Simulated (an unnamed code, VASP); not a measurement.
## Two plane-wave programs on KNi2

```
K Ni
1.0
     3.88195    0.00000    0.00000
    -1.94097    3.36187    0.00000
     0.00000    0.00000    5.22828
K Ni
1 2
Direct
  0.00000 0.00000 0.00000
  0.33333 0.66667 0.50000
  0.66667 0.33333 0.50000
```

Change from the starting cell: species swapped into the ErB2 type (P6/mmm, No. 191).

Alike in both runs: functional PBE; k mesh 6 × 6 × 4; occupations gaussian, width 0.1 eV; collinear spin.

The unnamed code relaxed the structure, and its values are those at the end. VASP's run is a single point on that final structure, the one shown.

```csv
,VASP,unnamed code
version,VASP 6.6.1,unnamed code
potentials or method,"VASP PAW PBE potentials, release 64 (K_sv, Ni)","scalar-relativistic, plane waves, PAW"
plane-wave cutoff (eV),520,420
valence electrons in the cell,29,45
```

The unnamed code gave:

| Property | Result |
| --- | --- |
| gap on the k mesh at the Fermi level (eV) | none |
| pressure (GPa) | 0.0 |
| net moment per atom (μB) | 0.35 |
| size of the moment on the site where the two differ most (μB) | 0.61 |

Estimate VASP's values.

gap on the k mesh at the Fermi level (eV): none; pressure (GPa): 0.1; net moment per atom (μB): 0.33; size of the moment on the site where the two differ most (μB): 0.56.

Site moments also hang on the region over which each program counts them. A gap of «none» marks a metal or a gap that the smearing closes. VASP's potentials hold 29 valence electrons a cell and the unnamed code's 45, so a difference there can come from the potentials and not from the codes.

How long it took:

|  | unnamed code | VASP |
| --- | --- | --- |
| wall time | 48 s | not given |
| run on | 1 thread | 1 core |
| processor | Intel Xeon Platinum 8259CL (Skylake/Cascade Lake) | Intel Xeon Platinum 8259CL (Skylake/Cascade Lake) |
| launch command | `dft run input.yaml --threads 1 --pin off --max-ram 2048MiB --backend cpu --events-out ev --progress --plain --runs-dir out` | `mpirun -np 1 vasp_std > vasp.out` |

Each time is that of a single run on a host shared with other jobs, which can slow it. The unnamed code's time covers its whole relaxation, of 9 steps. The unnamed code was a development build. These times show the scale of the cost.
